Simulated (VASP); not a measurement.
# InP (P1) in VASP: single point with r2SCAN

Aim: the single point of InP with r2SCAN.

Everything below comes from runs of VASP 6.6.1. Logs are shortened: lines on timing, memory, paths and dates and some standing lists are left out, and cuts for length are marked.

## (1) The cell of the first run

The typed cell holds 16 atoms: a = 7.765 Å, b = 7.765 Å, c = 7.765 Å, α = 60.00°, β = 60.00°, γ = 60.00°.

## (2) Single point, r2SCAN

Contents of POSCAR:

```
InP
1.0
    0.0000000000      5.4907261459      5.4907261459
    5.4907261459      0.0000000000      5.4907261459
    5.4907261459      5.4907261459      0.0000000000
In P
8 8
Direct
   -0.0008247543      0.0029035322     -0.0012791569
    0.0008653682      0.0044166289      0.4961066037
    0.0019420929      0.4971520028     -0.0002741896
   -0.0012233355      0.5012408062      0.4955854522
    0.4921023064      0.0077457879      0.0002214643
    0.5050724488     -0.0036675477      0.4994387677
    0.5011725092      0.4972535376      0.0012053051
    0.5071263665      0.5001506043      0.4992432562
    0.2548059151      0.2387344525      0.2490988375
    0.2555640115      0.2372402056      0.7522733588
    0.2402079370      0.7611140838      0.2513563713
    0.2542191074      0.7439812862      0.7497105830
    0.7403897758      0.2522344883      0.2533773244
    0.7452360382      0.2476526718      0.7587291534
    0.7408071158      0.7463677647      0.2548721176
    0.7456645790      0.7460016929      0.7667337412
```

Contents of INCAR.step1:

```
ALGO = Normal
EDIFF = 1E-4
ENCUT = 520
GGA = PE
ISMEAR = -1
LASPH = T
LCHARG = F
LREAL = Auto
LWAVE = T
NBANDS = 86
NELM = 60
PREC = Accurate
SIGMA = 0.02
```

Contents of INCAR.step2:

```
ALGO = Normal
EDIFF = 1E-7
ENCUT = 520
ISIF = 2
ISMEAR = -1
ISTART = 1
LASPH = T
LCHARG = T
LELF = T
LMIXTAU = T
LREAL = Auto
LVHAR = T
LWAVE = F
METAGGA = R2SCAN
NBANDS = 86
NELM = 60
PREC = Accurate
SIGMA = 0.02
```

Contents of KPOINTS:

```
k-points
0
Gamma
  2 2 2
```

Potentials or basis: VASP PAW PBE potentials, release 64 (In_d, P).

Launch:

```bash
> cat potpaw_PBE.64/In_d/POTCAR potpaw_PBE.64/P/POTCAR > POTCAR
> cp INCAR.step1 INCAR
> mpirun -np 1 vasp_std > vasp.out
> cp INCAR.step2 INCAR
> mpirun -np 1 vasp_std > vasp.out
```

OUTCAR:

```text
EDIFF = 1E-7
   ENCUT = 520
   ISIF = 2
   ISMEAR = -1
   ISTART = 1
   LASPH = T
   LREAL = Auto
   METAGGA = R2SCAN
   NELM = 60
   PREC = Accurate

 ion  position               nearest neighbor table
   1  0.999  0.003  0.999-  10 2.70  11 2.71  14 2.71  13 2.77  12 2.79  15 2.83   5 3.85   3 3.85
                             7 3.85   6 3.86   2 3.87   4 3.88   4 3.89   2 3.89   6 3.90   7 3.91
   2  0.001  0.004  0.496-  11 2.68   9 2.68  13 2.76  14 2.78  12 2.78  16 2.82   5 3.83   3 3.84
                             8 3.84   4 3.85   6 3.87   1 3.87   1 3.89   6 3.90   4 3.92   8 3.92
   3  0.002  0.497  1.000-  16 2.69  12 2.74   9 2.76  15 2.77  13 2.78  10 2.79   5 3.80   2 3.84
                             1 3.85   4 3.85   8 3.86   7 3.88   7 3.88   8 3.90   4 3.91   1 3.91
   4  0.999  0.501  0.496-  15 2.74  11 2.75  14 2.79   9 2.80  10 2.82  16 2.83   8 3.81   6 3.84
                             2 3.85   3 3.85   7 3.87   1 3.88   1 3.89   7 3.90   3 3.91   2 3.92
   5  0.492  0.008  0.000-   9 2.64  10 2.66  14 2.71  16 2.72  11 2.74  15 2.76   3 3.80   2 3.83
                             7 3.84   1 3.85   8 3.86   6 3.88   6 3.88   8 3.91   1 3.91   7 3.93
   6  0.505  0.996  0.499-  13 2.70  10 2.71  15 2.72   9 2.75  12 2.76  16 2.79   4 3.84   8 3.85
                             1 3.86   2 3.87   7 3.88   5 3.88   5 3.88   7 3.89   2 3.90   1 3.90
   7  0.501  0.497  0.001-  13 2.70  14 2.70  16 2.71  12 2.74   9 2.77  11 2.82   5 3.84   1 3.85
                             8 3.86   4 3.87   6 3.88   3 3.88   3 3.88   6 3.89   4 3.90   8 3.90
   8  0.507  0.500  0.499-  15 2.64  13 2.71  12 2.71  14 2.73  10 2.83  11 2.83   4 3.81   2 3.84
                             6 3.85   5 3.86   3 3.86   7 3.86   7 3.90   3 3.90   5 3.91   6 3.92
   9  0.255  0.239  0.249-   5 2.64   2 2.68   6 2.75   3 2.76   7 2.77   4 2.80
  10  0.256  0.237  0.752-   5 2.66   1 2.70   6 2.71   3 2.79   4 2.82   8 2.83
  11  0.240  0.761  0.251-   2 2.68   1 2.71   5 2.74   4 2.75   7 2.82   8 2.83
  12  0.254  0.744  0.750-   8 2.71   7 2.74   3 2.74   6 2.76   2 2.78   1 2.79
  13  0.740  0.252  0.253-   6 2.70   7 2.70   8 2.71   2 2.76   1 2.77   3 2.78
  14  0.745  0.248  0.759-   7 2.70   5 2.71   1 2.71   8 2.73   2 2.78   4 2.79
  15  0.741  0.746  0.255-   8 2.64   6 2.72   4 2.74   5 2.76   3 2.77   1 2.83
  16  0.746  0.746  0.767-   3 2.69   7 2.71   5 2.72   6 2.79   2 2.82   4 2.83

  LATTYP: Found a face centered cubic cell.
 ALAT       =    10.9814522918

  Lattice vectors:

 A1 = (   0.0000000000,   5.4907261459,   5.4907261459)
 A2 = (   5.4907261459,   0.0000000000,   5.4907261459)
 A3 = (   5.4907261459,   5.4907261459,   0.0000000000)

Analysis of symmetry for initial positions (statically):
=====================================================================
 Subroutine PRICEL returns:
 Original cell was already a primitive cell.

 Routine SETGRP: Setting up the symmetry group for a
 face centered cubic supercell.

 Subroutine GETGRP returns: Found  1 space group operations
 (whereof  1 operations were pure point group operations)
 out of a pool of 48 trial point group operations.

The static configuration has the point symmetry C_1 .

Analysis of symmetry for dynamics (positions and initial velocities):
=====================================================================
 Subroutine PRICEL returns:
 Original cell was already a primitive cell.

 Routine SETGRP: Setting up the symmetry group for a
 face centered cubic supercell.

 Subroutine GETGRP returns: Found  1 space group operations
 (whereof  1 operations were pure point group operations)
 out of a pool of 48 trial point group operations.

The dynamic configuration has the point symmetry C_1 .

 Subroutine INISYM returns: Found  1 space group operations
 (whereof  1 operations are pure point group operations),
 and found     1 'primitive' translations

----------------------------------------------------------------------------------------

                                     Primitive cell

  volume of cell :     331.0696

  direct lattice vectors                    reciprocal lattice vectors
     0.000000000  5.490726146  5.490726146    -0.091062637  0.091062637  0.091062637
     5.490726146  0.000000000  5.490726146     0.091062637 -0.091062637  0.091062637
     5.490726146  5.490726146  0.000000000     0.091062637  0.091062637 -0.091062637

  length of vectors
     7.765059383  7.765059383  7.765059383     0.157725113  0.157725113  0.157725113

  position of ions in fractional coordinates (direct lattice)
     0.999175246  0.002903532  0.998720843
     0.000865368  0.004416629  0.496106604
     0.001942093  0.497152003  0.999725810
     0.998776664  0.501240806  0.495585452
[... 44 lines left out ...]
     0.045531318 -0.045531318  0.045531318     0.000000000  0.500000000  0.000000000
     0.045531318  0.045531318 -0.045531318     0.000000000  0.000000000  0.500000000

  Length of vectors
     0.078862557  0.078862557  0.078862557

  Shift w.r.t. Gamma in fractional coordinates (k-lattice)
     0.000000000  0.000000000  0.000000000

 Subroutine IBZKPT returns following result:
 ===========================================

 Found      8 irreducible k-points:

 Following reciprocal coordinates:
            Coordinates               Weight
  0.000000  0.000000  0.000000      1.000000
  0.500000  0.000000  0.000000      1.000000
  0.000000  0.500000  0.000000      1.000000
  0.000000  0.000000  0.500000      1.000000
  0.500000  0.500000  0.500000      1.000000
  0.500000  0.500000  0.000000      1.000000
  0.000000  0.500000  0.500000      1.000000
  0.500000  0.000000  0.500000      1.000000
   k-points           NKPTS =      8   k-points in BZ     NKDIM =      8   number of bands    NBANDS=     86
   number of dos      NEDOS =    301   number of ions     NIONS =     16
   total plane-waves  NPLWV = 216000
   dimension x,y,z NGX =    60 NGY =   60 NGZ =   60
   dimension x,y,z NGXF=   120 NGYF=  120 NGZF=  120
   ions per type =               8   8
   NGX,Y,Z   is equivalent  to a cutoff of  12.85, 12.85, 12.85 a.u.
   NGXF,Y,Z  is equivalent  to a cutoff of  25.69, 25.69, 25.69 a.u.
 SYSTEM =  unknown system
   PREC   = accura    normal or accurate (medium, high low for compatibility)
   ISTART =      1    job   : 0-new  1-cont  2-samecut
   ICHARG =      0    charge: 1-file 2-atom 10-const
   ISPIN  =      1    spin polarized calculation?
   LNONCOLLINEAR =      F non collinear calculations
   LSORBIT =      F    spin-orbit coupling
   LASPH  =      T    aspherical Exc in radial PAW
   ENCUT  =  520.0 eV  38.22 Ry    6.18 a.u.  14.44 14.44 14.44*2*pi/ulx,y,z
   NELM   =     60;   NELMIN=  2; NELMDL=  0     # of ELM steps
   EDIFF  = 0.1E-06   stopping-criterion for ELM
   LREAL  =      T    real-space projection
   EDIFFG = 0.1E-05   stopping-criterion for IOM
   NSW    =      0    number of steps for IOM
   IBRION =     -1    ionic relax: 0-MD 1-quasi-New 2-CG
   NFREE  =      0    steps in history (QN), initial steepest desc. (CG)
   ISIF   =      2    stress and relaxation
   ISYM   =      2    0-nonsym 1-usesym 2-fastsym
   POTIM  = 0.5000    time-step for ionic-motion
   TEBEG  =    0.0;   TEEND  =   0.0 temperature during run
   PSTRESS=    0.0 pullay stress
   NELECT =     144.0000    total number of electrons
   NUPDOWN=      -1.0000    fix difference up-down
   EMIN   =  10.00;   EMAX   =-10.00  energy-range for DOS
   EFERMI =   0.00;   METHOD = LEGACY
   ISMEAR =    -1;   SIGMA  =   0.02  broadening in eV -4-tet -1-fermi 0-gaus
   EFERMI_NEDOS =   21; number of points for ismear=-14 and -15
   IALGO  =     38    algorithm
   IMIX   =      4    mixing-type and parameters
     AMIX     =   0.40;   BMIX     =  1.00
     AMIX_MAG =   1.60;   BMIX_MAG =  1.00
  volume/ion in A,a.u.               =      20.69       139.64
  Fermi-wavevector in a.u.,A,eV,Ry     =   1.240383  2.343984 20.933251  1.538551
  Thomas-Fermi vector in A             =   2.374826
   LORBIT       =      0    0 simple, 1 ext, 2 COOP (PROOUT), +10 PAW based schemes
   METAGGA = R2SCAN    functional components
   LHFCALC =     F    Hartree Fock is set to
   AEXX    =    0.0000 exact exchange contribution
   IVDW    =     0    specifies the selected vdW correction
   LEPSILON=     F    determine dielectric tensor
   LRPA    =     F    only Hartree local field effects (RPA)
 non-spin polarized calculation
  energy-cutoff  :      520.00
  volume of cell :      331.07
 maximum number of plane-waves:      8928
 NGX is ok and might be reduce to    60
   NGX = 29   NGY = 29   NGZ = 29

 number of electron     144.0000012 magnetization

 Free energy of the ion-electron system (eV)
  ---------------------------------------------------
  ext. energy  EPLUGINS =         0.00000000
  ---------------------------------------------------
  free energy    TOTEN  =      -252.09153851 eV

  energy without entropy =     -252.06632237  energy(sigma->0) =     -252.07893044

 E-fermi :   7.4844     XC(G=0): -11.1084

 val. band max:        7.4833564889   @ k =   0.0000   0.0000   0.0000
 cond. band min:       7.4901786295   @ k =   0.0000   0.0000   0.0000
 fundamental gap:      0.0068221406
 Fermi energy:         7.4843678269

 k-point     1 :       0.0000    0.0000    0.0000
  band No.  band energies     occupation
      1      -8.0578      2.00000
      2      -8.0567      2.00000
      3      -8.0519      2.00000
      4      -7.7803      2.00000
      5      -7.7728      2.00000
      6      -7.7696      2.00000
[... 685 lines left out ...]
     83      12.0373      0.00000
     84      12.0997      0.00000
 [bands above 84 left out]

------------------------ aborting loop because EDIFF is reached ----------------------------------------

  FORCE on cell =-STRESS in cart. coord.  units (eV):
  Direction    XX          YY          ZZ          XY          YZ          ZX
  --------------------------------------------------------------------------------------
  -------------------------------------------------------------------------------------
  Total        1.1409183      1.1946042      1.8799070     -0.0005878      0.0384987     -0.0342003
  in kB        5.5213562      5.7811636      9.0976158     -0.0028447      0.1863104     -0.1655087
  external PRESSURE =       6.8000452 kB  Pullay stress =       0.0000000 kB

 VOLUME and BASIS-vectors are now :
 -----------------------------------------------------------------------------
  energy-cutoff  :      520.00
  volume of cell :      331.07
      direct lattice vectors                 reciprocal lattice vectors
     0.000000000  5.490726146  5.490726146    -0.091062637  0.091062637  0.091062637
     5.490726146  0.000000000  5.490726146     0.091062637 -0.091062637  0.091062637
     5.490726146  5.490726146  0.000000000     0.091062637  0.091062637 -0.091062637

 POSITION                                       TOTAL-FORCE (eV/Angst)
 -----------------------------------------------------------------------------------
      5.49965     10.96990      5.50214        -0.108472      0.064987     -0.051550
      2.74824      2.72874      0.02900         0.064199      0.137145     -0.285711
      8.21895      5.49988      2.74039        -0.017207     -0.038596      0.082022
      5.47330      8.20513      8.23619         0.159488      0.134177      0.073573
      0.04375      2.70322      2.74453        -0.351442      0.156756     -0.051740
      8.21287      5.51550      8.24380         0.055463      0.054880     -0.102639
[... 8 lines left out ...]
      5.49753      5.46700      8.16567        -0.024880      0.313783      0.279231
      8.30602      8.30416      8.19033        -0.198028     -0.010177      0.161819
 -----------------------------------------------------------------------------------
    total drift:                                0.031951      0.016396     -0.020724

  FREE ENERGIE OF THE ION-ELECTRON SYSTEM (eV)
  ---------------------------------------------------
  free  energy   TOTEN  =      -252.0915385079 eV

  energy  without entropy=     -252.0663223744  energy(sigma->0) =     -252.07893044
```

Wall time 38 min (1 thread of Intel Xeon 6975P-C (Granite Rapids), shared host); peak memory 0.62 GiB.

What came out:

```
Free energy   : -252.0915 eV
Pressure      : 0.7 GPa
Largest force : 0.493 eV/Å
```

Forces on the atoms (eV/Å):
```
In  -0.108  0.065 -0.052
In   0.064  0.137 -0.286
In  -0.017 -0.039  0.082
In   0.159  0.134  0.074
In  -0.351  0.157 -0.052
In   0.055  0.055 -0.103
In   0.189 -0.124  0.094
In   0.045 -0.202 -0.288
P    0.431 -0.217  0.103
P    0.014 -0.442  0.160
P   -0.069 -0.100 -0.438
P    0.020  0.055 -0.092
P    0.049  0.081  0.028
P   -0.257  0.137  0.328
P   -0.025  0.314  0.279
P   -0.198 -0.010  0.162
```

Levels at points of the mesh, in eV from the Fermi level:
```csv
k point,band 70,band 71,band 72,band 73,band 74,band 75
"(0.00, 0.00, 0.00)",-0.02,-0.01,-0.01,0.00,0.00,0.01
"(0.50, 0.00, 0.00)",-0.37,-0.30,-0.27,0.46,0.52,0.55
"(0.00, 0.50, 0.00)",-0.36,-0.31,-0.27,0.46,0.50,0.56
"(0.00, 0.00, 0.50)",-0.39,-0.28,-0.27,0.47,0.51,0.55
"(0.50, 0.50, 0.50)",-0.35,-0.32,-0.28,0.46,0.51,0.56
"(0.50, 0.50, 0.00)",-0.31,-0.28,-0.22,1.02,1.10,2.37
"(0.00, 0.50, 0.50)",-0.33,-0.27,-0.25,1.03,1.09,2.31
"(0.50, 0.00, 0.50)",-0.31,-0.27,-0.22,1.04,1.07,2.31
```

Caveat: the k points lie up to 0.50 Å⁻¹ apart; the PAW data sets were made with another functional, which shifts forces and pressure a little; spin-orbit coupling is left out, which moves the levels of the heavy elements.
